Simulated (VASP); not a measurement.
# GaN (F-43m) in VASP: a series of runs

Runs on GaN. Level: r2SCAN. Tasks: single point, relaxation of cell and atoms.

All numbers are computed with VASP 6.6.1; they aren't measurements. Logs are shortened: lines on timing, memory, paths and dates and some standing lists are left out, and cuts for length are marked.

**1. The cell of the first run**

It takes space group F-43m (No. 216, cubic). The conventional cell has a = 4.468 Å, b = 4.468 Å, c = 4.468 Å, α = 90.00°, β = 90.00°, γ = 90.00°. Within 2.6 Å of Ga (site symmetry -43m) lie 4 N at 1.93 Å. N (site symmetry -43m) has 4 Ga at 1.93 Å within 2.6 Å.

**2. Single point, r2SCAN**

Input file POSCAR:

```
GaN
1.0
    0.0000000000      2.2342279765      2.2342279765
    2.2342279765      0.0000000000      2.2342279765
    2.2342279765      2.2342279765      0.0000000000
Ga N
1 1
Direct
    0.0000000000      0.0000000000      0.0000000000
    0.2500000000      0.2500000000      0.2500000000
```

Input file INCAR.step1:

```
ALGO = Normal
EDIFF = 1E-5
ENCUT = 1460
GGA = PE
GGA_COMPAT = F
ISMEAR = 0
LASPH = T
LCHARG = F
LREAL = F
LWAVE = T
NBANDS = 16
NELM = 120
PREC = Accurate
SIGMA = 0.01
```

Input file INCAR.step2:

```
ALGO = Normal
EDIFF = 1E-6
ENCUT = 1460
GGA_COMPAT = F
ISIF = 2
ISMEAR = 0
ISTART = 1
LASPH = T
LCHARG = F
LMIXTAU = T
LREAL = F
LWAVE = F
METAGGA = R2SCAN
NBANDS = 16
NELM = 120
PREC = Accurate
SIGMA = 0.01
```

Input file KPOINTS:

```
k-points
0
Gamma
  10 10 10
```

Potentials or basis: VASP PAW PBE potentials, release 64 (Ga_d, N_h).

The run is started by

```
> cat potpaw_PBE.64/Ga_d/POTCAR potpaw_PBE.64/N_h/POTCAR > POTCAR
> cp INCAR.step1 INCAR
> mpirun -np 1 vasp_std > vasp.out
> cp INCAR.step2 INCAR
> mpirun -np 1 vasp_std > vasp.out
```

OUTCAR:

```text
EDIFF = 1E-6
   ENCUT = 1460
   ISIF = 2
   ISMEAR = 0
   ISTART = 1
   LASPH = T
   LREAL = F
   METAGGA = R2SCAN
   NELM = 120
   PREC = Accurate

 ion  position               nearest neighbor table
   1  0.000  0.000  0.000-   2 1.93   2 1.93   2 1.93   2 1.93
   2  0.250  0.250  0.250-   1 1.93   1 1.93   1 1.93   1 1.93

  LATTYP: Found a face centered cubic cell.
 ALAT       =     4.4684559530

  Lattice vectors:

 A1 = (   0.0000000000,   2.2342279765,   2.2342279765)
 A2 = (   2.2342279765,   0.0000000000,   2.2342279765)
 A3 = (   2.2342279765,   2.2342279765,   0.0000000000)

Analysis of symmetry for initial positions (statically):
=====================================================================
 Subroutine PRICEL returns:
 Original cell was already a primitive cell.

 Routine SETGRP: Setting up the symmetry group for a
 face centered cubic supercell.

 Subroutine GETGRP returns: Found 24 space group operations
 (whereof 24 operations were pure point group operations)
 out of a pool of 48 trial point group operations.

The static configuration has the point symmetry T_d .

Analysis of symmetry for dynamics (positions and initial velocities):
=====================================================================
 Subroutine PRICEL returns:
 Original cell was already a primitive cell.

 Routine SETGRP: Setting up the symmetry group for a
 face centered cubic supercell.

 Subroutine GETGRP returns: Found 24 space group operations
 (whereof 24 operations were pure point group operations)
 out of a pool of 48 trial point group operations.

The dynamic configuration has the point symmetry T_d .

 Subroutine INISYM returns: Found 24 space group operations
 (whereof 24 operations are pure point group operations),
 and found     1 'primitive' translations

----------------------------------------------------------------------------------------

                                     Primitive cell

  volume of cell :      22.3055

  direct lattice vectors                    reciprocal lattice vectors
     0.000000000  2.234227977  2.234227977    -0.223790949  0.223790949  0.223790949
     2.234227977  0.000000000  2.234227977     0.223790949 -0.223790949  0.223790949
     2.234227977  2.234227977  0.000000000     0.223790949  0.223790949 -0.223790949

  length of vectors
     3.159675506  3.159675506  3.159675506     0.387617295  0.387617295  0.387617295

  position of ions in fractional coordinates (direct lattice)
     0.000000000  0.000000000  0.000000000
[... 72 lines left out ...]
   ISPIN  =      1    spin polarized calculation?
   LNONCOLLINEAR =      F non collinear calculations
   LSORBIT =      F    spin-orbit coupling
   LASPH  =      T    aspherical Exc in radial PAW
   ENCUT  = 1460.0 eV 107.31 Ry   10.36 a.u.   9.84  9.84  9.84*2*pi/ulx,y,z
   NELM   =    120;   NELMIN=  2; NELMDL=  0     # of ELM steps
   EDIFF  = 0.1E-05   stopping-criterion for ELM
   LREAL  =      F    real-space projection
   EDIFFG = 0.1E-04   stopping-criterion for IOM
   NSW    =      0    number of steps for IOM
   IBRION =     -1    ionic relax: 0-MD 1-quasi-New 2-CG
   NFREE  =      0    steps in history (QN), initial steepest desc. (CG)
   ISIF   =      2    stress and relaxation
   ISYM   =      2    0-nonsym 1-usesym 2-fastsym
   POTIM  = 0.5000    time-step for ionic-motion
   TEBEG  =    0.0;   TEEND  =   0.0 temperature during run
   PSTRESS=    0.0 pullay stress
   NELECT =      18.0000    total number of electrons
   NUPDOWN=      -1.0000    fix difference up-down
   EMIN   =  10.00;   EMAX   =-10.00  energy-range for DOS
   EFERMI =   0.00;   METHOD = LEGACY
   ISMEAR =     0;   SIGMA  =   0.01  broadening in eV -4-tet -1-fermi 0-gaus
   EFERMI_NEDOS =   21; number of points for ismear=-14 and -15
   IALGO  =     38    algorithm
   IMIX   =      4    mixing-type and parameters
     AMIX     =   0.40;   BMIX     =  1.00
     AMIX_MAG =   1.60;   BMIX_MAG =  1.00
  volume/ion in A,a.u.               =      11.15        75.26
  Fermi-wavevector in a.u.,A,eV,Ry     =   1.524152  2.880229 31.606854  2.323038
  Thomas-Fermi vector in A             =   2.632498
   LORBIT       =      0    0 simple, 1 ext, 2 COOP (PROOUT), +10 PAW based schemes
   METAGGA = R2SCAN    functional components
   LHFCALC =     F    Hartree Fock is set to
   AEXX    =    0.0000 exact exchange contribution
   IVDW    =     0    specifies the selected vdW correction
   LEPSILON=     F    determine dielectric tensor
   LRPA    =     F    only Hartree local field effects (RPA)
 non-spin polarized calculation
 Gauss-broadening in eV      SIGMA  =   0.01
  energy-cutoff  :     1460.00
  volume of cell :       22.31
 maximum number of plane-waves:      2842
   NGX = 19   NGY = 19   NGZ = 19

 number of electron      18.0000000 magnetization

 Free energy of the ion-electron system (eV)
  ---------------------------------------------------
  ext. energy  EPLUGINS =         0.00000000
  ---------------------------------------------------
  free energy    TOTEN  =       -21.89149972 eV

  energy without entropy =      -21.89149972  energy(sigma->0) =      -21.89149972

 E-fermi :   5.7348     XC(G=0): -12.7795

 val. band max:        5.6035616597   @ k =   0.0000   0.0000   0.0000
 cond. band min:       7.8927933033   @ k =   0.0000   0.0000   0.0000
 fundamental gap:      2.2892316436
 Fermi energy:         5.7347653318

 k-point     1 :       0.0000    0.0000    0.0000
  band No.  band energies     occupation
      1     -11.3541      2.00000
      2      -8.2499      2.00000
      3      -8.2499      2.00000
      4      -8.2499      2.00000
      5      -7.8703      2.00000
      6      -7.8702      2.00000
[... 433 lines left out ...]
      3      -7.9960      2.00000
      4      -7.9930      2.00000
      5      -7.8039      2.00000
      6      -7.0703      2.00000
[... 8 lines left out ...]
     15      29.1947      0.00000
     16      29.4012      0.00000

 [... further k-points ...]
[... 5 lines left out ...]
  --------------------------------------------------------------------------------------
  -------------------------------------------------------------------------------------
  Total        0.7060540      0.7060540      0.7060540      0.0000000      0.0000000     -0.0000000
  in kB       50.7149540     50.7149540     50.7149540      0.0000000      0.0000000     -0.0000000
  external PRESSURE =      50.7149540 kB  Pullay stress =       0.0000000 kB

 VOLUME and BASIS-vectors are now :
 -----------------------------------------------------------------------------
  energy-cutoff  :     1460.00
  volume of cell :       22.31
      direct lattice vectors                 reciprocal lattice vectors
     0.000000000  2.234227977  2.234227977    -0.223790949  0.223790949  0.223790949
     2.234227977  0.000000000  2.234227977     0.223790949 -0.223790949  0.223790949
     2.234227977  2.234227977  0.000000000     0.223790949  0.223790949 -0.223790949

 POSITION                                       TOTAL-FORCE (eV/Angst)
 -----------------------------------------------------------------------------------
      0.00000      0.00000      0.00000        -0.000000     -0.000000     -0.000000
      1.11711      1.11711      1.11711         0.000000      0.000000      0.000000
 -----------------------------------------------------------------------------------
    total drift:                               -0.000000     -0.000000     -0.000000

  FREE ENERGIE OF THE ION-ELECTRON SYSTEM (eV)
  ---------------------------------------------------
  free  energy   TOTEN  =       -21.8914997215 eV

  energy  without entropy=      -21.8914997215  energy(sigma->0) =      -21.89149972
```

Wall time 7.7 min (1 thread of AMD EPYC 7R43 (Zen 3), shared host); peak memory 0.28 GiB.

What came out:

```yaml
Free_energy: -21.8915 eV
Pressure: 5.1 GPa
Band_gap_on_the_k_mesh: 2.29 eV
```

Levels at points of the mesh, in eV from the valence-band top:
| k point | band 5 | band 6 | band 7 | band 8 | band 9 | band 10 | band 11 | band 12 | band 13 | band 14 |
| --- | --- | --- | --- | --- | --- | --- | --- | --- | --- | --- |
| (0.00, 0.00, 0.00) | -13.47 | -13.47 | 0.00 | 0.00 | 0.00 | 2.29 | 11.18 | 11.18 | 11.18 | 18.92 |
| (0.50, 0.00, 0.00) | -13.43 | -12.34 | -7.33 | -1.03 | -1.03 | 5.35 | 9.58 | 11.14 | 11.14 | 16.74 |
| (0.50, 0.50, 0.00) | -13.39 | -11.97 | -6.33 | -2.88 | -2.88 | 3.78 | 7.40 | 12.78 | 15.23 | 15.23 |

Caveat: the cell stands under pressure; the PAW data sets were made with another functional, which shifts forces and pressure a little.

**3. Relaxation of cell and atoms, r2SCAN, target pressure 15 GPa, at which the enthalpy is minimised**

This run uses another cell than the first one, of 11.37 Å³/atom.

Input file POSCAR:

```
GaN
1.0
    0.0000000000      2.2489448523      2.2489448523
    2.2489448523      0.0000000000      2.2489448523
    2.2489448523      2.2489448523      0.0000000000
Ga N
1 1
Direct
    0.0000000000      0.0000000000      0.0000000000
    0.2500000000      0.2500000000      0.2500000000
```

Input file INCAR.step1:

```
SYSTEM = GaN
ALGO = Normal
EDIFF = 1E-4
ENCUT = 600
GGA = PE
ISMEAR = 0
LASPH = .TRUE.
LCHARG = .FALSE.
LREAL = .FALSE.
LWAVE = .TRUE.
NELM = 80
PREC = Accurate
SIGMA = 0.01
```

Input file INCAR.step2:

```
SYSTEM = GaN
ALGO = Normal
EDIFF = 1E-6
EDIFFG = -0.002
ENCUT = 600
IBRION = 2
ISIF = 3
ISMEAR = 0
ISTART = 1
LASPH = .TRUE.
LCHARG = .FALSE.
LMIXTAU = .TRUE.
LREAL = .FALSE.
LWAVE = .FALSE.
METAGGA = R2SCAN
NELM = 80
NSW = 100
PREC = Accurate
PSTRESS = 150.0
SIGMA = 0.01
```

Input file KPOINTS:

```
k-points
0
G
  10 10 10
  0 0 0
```

Potentials or basis: VASP PAW PBE potentials, release 64 (Ga_d, N).

The run is started by

```
> cat potpaw_PBE.64/Ga_d/POTCAR potpaw_PBE.64/N/POTCAR > POTCAR
> cp INCAR.step1 INCAR
> mpirun -np 1 vasp_std > vasp.out
> cp INCAR.step2 INCAR
> mpirun -np 1 vasp_std > vasp.out
```

It took 2.9 min on 1 thread of Intel Xeon 6975P-C (Granite Rapids), shared host; peak memory 0.18 GiB.

It converged, with:

```yaml
Free_energy: -21.8328 eV
Relaxed_volume: 10.70 Å³/atom
Relaxed_cell: a = 3.116 Å, b = 3.116 Å, c = 3.116 Å, α = 60.00°, β = 60.00°, γ = 60.00°
Space_group_after_relaxing_to_0.1_Å: F-43m (No. 216)
Energy_change_on_relaxing_the_run_minimises_the_enthalpy: +32.4 meV/atom
Ionic_steps: 7
Pressure_after_relaxing: 15.0 GPa
Band_gap_on_the_k_mesh: 2.57 eV
```

The path:
```tsv
step	energy change (eV)	largest force (eV/Å)	pressure (GPa)	volume (Å³)
1	0.0000	0.0000	1.21	22.75
2	0.3546	0.0000	40.63	19.68
3	0.0624	0.0000	14.71	21.43
4	0.0648	0.0000	15.04	21.40
5	0.0641	0.0000	14.72	21.41
6	0.0647	0.0000	14.96	21.40
7	0.0648	0.0000	14.97	21.40
```

Final structure:
```
CELL_PARAMETERS angstrom
0.00000 2.20362 2.20362
2.20362 0.00000 2.20362
2.20362 2.20362 0.00000
ATOMIC_POSITIONS crystal
Ga 0.00000 0.00000 0.00000
N 0.25000 0.25000 0.25000
```

Levels at points of the mesh, in eV from the valence-band top:
```tsv
k point	band 7	band 8	band 9	band 10	band 11	band 12
(0.00, 0.00, 0.00)	0.00	0.00	0.00	2.57	11.45	11.45
(0.50, 0.00, 0.00)	-7.62	-1.09	-1.09	5.64	9.80	11.36
(0.50, 0.50, 0.00)	-6.51	-3.03	-3.03	3.79	7.65	13.12
```

Caveat: the cell is relaxed towards a set pressure, so the run minimises the enthalpy, not the energy; the PAW data sets were made with another functional, which shifts forces and pressure a little.

**4. Relaxation of cell and atoms, r2SCAN**

This run uses another cell than the first one, of 11.44 Å³/atom.

Input file POSCAR:

```
GaN
1.0
    0.0000000000      2.2535006075      2.2535006075
    2.2535006075      0.0000000000      2.2535006075
    2.2535006075      2.2535006075      0.0000000000
Ga N
1 1
Direct
    0.0000000000      0.0000000000      0.0000000000
    0.2500000000      0.2500000000      0.2500000000
```

Input file INCAR.step1:

```
SYSTEM = GaN
PREC     = Accurate       ! precision mode
ENCUT    = 600            ! plane-wave cutoff, eV
ISMEAR   = -1             ! smearing method
SIGMA    = 0.1            ! smearing width, eV
LREAL    = .FALSE.        ! projectors in reciprocal space
LASPH    = .TRUE.         ! aspherical terms in the spheres
NELM     = 60             ! most SCF steps
GGA      = PE             ! functional
ALGO     = Normal         ! electronic algorithm
EDIFF    = 1E-4           ! SCF threshold, eV
LWAVE    = .TRUE.         ! write WAVECAR
LCHARG   = .FALSE.        ! write CHGCAR
```

Input file INCAR.step2:

```
SYSTEM = GaN
PREC     = Accurate       ! precision mode
ENCUT    = 600            ! plane-wave cutoff, eV
EDIFF    = 1E-6           ! SCF threshold, eV
ISMEAR   = -1             ! smearing method
SIGMA    = 0.1            ! smearing width, eV
LREAL    = .FALSE.        ! projectors in reciprocal space
LASPH    = .TRUE.         ! aspherical terms in the spheres
NELM     = 60             ! most SCF steps
ALGO     = Normal         ! electronic algorithm
ISIF     = 3              ! what is computed and relaxed
LWAVE    = .FALSE.        ! write WAVECAR
LCHARG   = .FALSE.        ! write CHGCAR
METAGGA  = R2SCAN         ! meta-GGA
LMIXTAU  = .TRUE.       
IBRION   = 2              ! ionic algorithm
NSW      = 100            ! ionic steps
EDIFFG   = -0.002         ! ionic threshold
ISTART   = 1
```

Input file KPOINTS:

```
Automatic mesh
0
G
  18 18 18
  0 0 0
```

Potentials or basis: VASP PAW PBE potentials, release 64 (Ga_d, N).

The run is started by

```
> cat potpaw_PBE.64/Ga_d/POTCAR potpaw_PBE.64/N/POTCAR > POTCAR
> cp INCAR.step1 INCAR
> mpirun -np 1 vasp_std > vasp.out
> cp INCAR.step2 INCAR
> mpirun -np 1 vasp_std > vasp.out
```

OUTCAR:

```text
SYSTEM = GaN
   PREC = Accurate
   ENCUT = 600
   EDIFF = 1E-6
   ISMEAR = -1
   LREAL = .FALSE.
   LASPH = .TRUE.
   NELM = 60
   ISIF = 3
   METAGGA = R2SCAN
   IBRION = 2
   NSW = 100
   EDIFFG = -0.002
   ISTART = 1

 ion  position               nearest neighbor table
   1  0.000  0.000  0.000-   2 1.95   2 1.95   2 1.95   2 1.95
   2  0.250  0.250  0.250-   1 1.95   1 1.95   1 1.95   1 1.95

  LATTYP: Found a face centered cubic cell.
 ALAT       =     4.5070012150

  Lattice vectors:

 A1 = (   0.0000000000,   2.2535006075,   2.2535006075)
 A2 = (   2.2535006075,   0.0000000000,   2.2535006075)
 A3 = (   2.2535006075,   2.2535006075,   0.0000000000)

Analysis of symmetry for initial positions (statically):
=====================================================================
 Subroutine PRICEL returns:
 Original cell was already a primitive cell.

 Routine SETGRP: Setting up the symmetry group for a
 face centered cubic supercell.

 Subroutine GETGRP returns: Found 24 space group operations
 (whereof 24 operations were pure point group operations)
 out of a pool of 48 trial point group operations.

[... 178 lines left out ...]
      7       5.0159      1.99999
      8       5.0159      1.99999
      9       5.0159      1.99999
     10       7.1355      0.00035
     11      16.0204      0.00000
     12      16.0204      0.00000
     13      16.0204      0.00000
[... 354 lines left out ...]
  band No.  band energies     occupation
      1     -11.1660      2.00000
      2      -8.7534      2.00000
      3      -8.7465      2.00000
      4      -8.5003      2.00000
      5      -8.4725      2.00000
      6      -8.4251      2.00000
      7       1.2555      2.00000
      8       4.1813      2.00000
      9       4.6131      2.00000
     10       9.6454      0.00000
     11      14.4762      0.00000
     12      16.3391      0.00000
     13      16.5049      0.00000

 [... further k-points ...]

------------------------ aborting loop because EDIFF is reached ----------------------------------------

  FORCE on cell =-STRESS in cart. coord.  units (eV):
  Direction    XX          YY          ZZ          XY          YZ          ZX
  --------------------------------------------------------------------------------------
  -------------------------------------------------------------------------------------
  Total        0.0012688      0.0012688      0.0012688      0.0000000      0.0000000      0.0000000
  in kB        0.0888159      0.0888159      0.0888159      0.0000000      0.0000000      0.0000000
  external PRESSURE =       0.0888159 kB  Pullay stress =       0.0000000 kB

 VOLUME and BASIS-vectors are now :
 -----------------------------------------------------------------------------
  energy-cutoff  :      600.00
  volume of cell :       22.89
      direct lattice vectors                 reciprocal lattice vectors
     0.000000000  2.253500607  2.253500607    -0.221877020  0.221877020  0.221877020
     2.253500607  0.000000000  2.253500607     0.221877020 -0.221877020  0.221877020
     2.253500607  2.253500607  0.000000000     0.221877020  0.221877020 -0.221877020

 POSITION                                       TOTAL-FORCE (eV/Angst)
 -----------------------------------------------------------------------------------
      0.00000      0.00000      0.00000        -0.000000     -0.000000     -0.000000
      1.12675      1.12675      1.12675         0.000000      0.000000      0.000000
 -----------------------------------------------------------------------------------
    total drift:                                0.000018      0.000018      0.000018

  FREE ENERGIE OF THE ION-ELECTRON SYSTEM (eV)
  ---------------------------------------------------
  free  energy   TOTEN  =       -21.8982456688 eV

  energy  without entropy=      -21.8982454631  energy(sigma->0) =      -21.89824557

 reached required accuracy - stopping structural energy minimisation
```

It took 2.4 min on 1 thread of Intel Xeon 6975P-C (Granite Rapids), shared host; peak memory 0.22 GiB.

What came out:

```yaml
Free_energy: -21.8982 eV
Pressure_after_relaxing: 0.0 GPa
Band_gap_on_the_k_mesh: 2.12 eV
```

Final structure:
```yaml
crystal:
  lattice:
    - [0.00000, 2.25350, 2.25350]
    - [2.25350, 0.00000, 2.25350]
    - [2.25350, 2.25350, 0.00000]
  atoms:
    - { symbol: Ga, position: [0.00000, 0.00000, 0.00000] }
    - { symbol: N, position: [0.25000, 0.25000, 0.25000] }
```

Caveat: the relaxation stopped at its first step, so nothing moved; the PAW data sets were made with another functional, which shifts forces and pressure a little. A k mesh can miss the band edges.

**5. Overview**

| task | potentials or basis | cell | k mesh | cutoff (eV) | smearing | gap on the mesh (eV) | pressure (GPa) |
| --- | --- | --- | --- | --- | --- | --- | --- |
| single point | VASP PAW PBE potentials, release 64 (Ga_d, N_h) | a = 3.160 Å, angles 60.0°, 2 atoms | 10 × 10 × 10 | 1460 | gaussian 0.01 eV | 2.29 | 5.1 |
| relaxation of cell and atoms | VASP PAW PBE potentials, release 64 (Ga_d, N) | relaxed to 15 GPa from a = 3.180 Å, angles 60.0°, 2 atoms | 10 × 10 × 10 | 600 | gaussian 0.01 eV | 2.57 | 15.0 |
| relaxation of cell and atoms | VASP PAW PBE potentials, release 64 (Ga_d, N) | relaxed from a = 3.187 Å, angles 60.0°, 2 atoms | 18 × 18 × 18 | 600 | fermi-dirac 0.1 eV | 2.12 | 0.0 |

Alike in all rows: level r2SCAN; no spin polarisation.

Caveats: the PAW data sets were made with another functional, which shifts forces and pressure a little; the cell stands under pressure (at least some runs); the cell is relaxed towards a set pressure, so the run minimises the enthalpy, not the energy (at least some runs); the relaxation stopped at its first step, so nothing moved (at least some runs).

Absolute energies hang on the potentials; compare differences alone.
